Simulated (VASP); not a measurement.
Set up this calculation in VASP 6.6.1, as the native input.

```yaml
Task: single point
Functional: PBE
Dispersion: D3(BJ)
Potentials_or_basis: VASP PAW PBE potentials, release 64 (Ti_sv, S, Se)
Cutoff: 400 eV
k_mesh: 15 × 15 × 1
Occupations: gaussian, width 0.1 eV
Spin: no spin polarisation
Dipole_correction: yes
Further_INCAR_settings: ALGO = Normal; EDIFF = 1e-06; NBANDS = 19; NELMDL = -8
```

The structure of TiSeS lies in POSCAR:

```
TiSeS
1.0
    3.4270807743      0.0000000000      0.0000000000
   -1.7135403871      2.9679390113      0.0000000000
    0.0000000000      0.0000000000     32.0000000000
Ti S Se
1 1 1
Direct
    0.0000000000      0.0000000000      0.5029331063
    0.3333333333      0.6666666667      0.5452550626
    0.6666666667      0.3333333333      0.4518118311
```

These files were run (other wordings do the same):

INCAR

```
PREC = Accurate ; ENCUT = 400
EDIFF = 1E-6 ; ISMEAR = 0
SIGMA = 0.1 ; LREAL = False
LASPH = True ; NELM = 120
ALGO = Normal ; ISIF = 2
LWAVE = False ; LCHARG = False
LDIPOL = True ; IDIPOL = 3
DIPOL = 0.5 0.5 0.500 ; GGA = PE
IVDW = 12 ; NBANDS = 19
GGA_COMPAT = False ; NELMDL = -8
```

KPOINTS

```
regular mesh
0
Gamma
  15 15 1
```

Potentials or basis: VASP PAW PBE potentials, release 64 (Ti_sv, S, Se).

The run is started by

```sh
$ cat potpaw_PBE.64/Ti_sv/POTCAR potpaw_PBE.64/S/POTCAR potpaw_PBE.64/Se/POTCAR > POTCAR
$ mpirun -np 1 vasp_std > vasp.out
```

Results of the run:

```json
{
  "Largest force": "0.023 eV/Å",
  "Band gap on the k mesh": "zero (bands 12 and 13 overlap by 0.45 eV)",
  "Dispersion energy per atom": "-0.292 eV"
}
```

Run time: 3.9 min on 1 thread of Intel Xeon 8481C, on a shared host, peak memory 0.42 GiB.
